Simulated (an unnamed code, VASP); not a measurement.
**MgI2: VASP beside the unnamed code**

```xyz
3
Lattice="4.1400 0.0000 0.0000 -2.0700 3.5853 0.0000 0.0000 0.0000 6.8800" Properties=species:S:1:pos:R:3 pbc="T T T"
I     2.0700    1.1951    5.1600
I     0.0000    2.3902    1.7200
Mg    0.0000    0.0000    0.0000
```

Alike in both runs: task relaxation of cell and atoms; functional PBE; k mesh 8 × 8 × 4; occupations fermi-dirac, width 0.05 eV; no spin polarisation.

|  | VASP | unnamed code |
| --- | --- | --- |
| version | VASP 6.6.1 | unnamed code |
| potentials or method | VASP PAW PBE potentials, release 64 (I, Mg) | unnamed-code PAW |
| plane-wave cutoff (eV) | 600 | 420 |
| valence electrons in the cell | 16 | 44 |

```csv
,VASP,unnamed code,unnamed code less VASP
"gap on the k mesh at the Fermi level, each at its own relaxed structure (eV)",3.61,3.63,+0.018
relaxed volume (Å³/atom),39.53,40.16,+0.632
relaxed cell length with the largest relative difference (Å),7.748,7.863,+0.1151
```

VASP's potentials hold 16 valence electrons a cell and the unnamed code's 44, so a difference there can come from the potentials and not from the codes.

Neither program's run includes spin-orbit coupling. Noted on VASP's run: the volume moved by over 15 %. Noted on the unnamed code's run: the volume moved by over 15 %; the plane-wave basis is chosen anew once the cell has moved, so the energies of steps on either side of that aren't comparable.

Run times:

|  | VASP | unnamed code |
| --- | --- | --- |
| wall time | not given | 29 s |
| run on | 1 core | 2 threads |
| processor | AMD EPYC 9R45 (Zen 5) | Arm Neoverse V2 |
| launch command | `mpirun -np 1 vasp_std > vasp.out` | `dft run input.yaml --threads 2 --pin off --max-ram 5632MiB --backend cpu --events-out ev --progress --plain --runs-dir out` |

Each time is that of a single run on a shared host, so it is rough. The unnamed code's time covers its whole relaxation, of 11 steps. The unnamed code was a development build. These times show the scale of the cost.
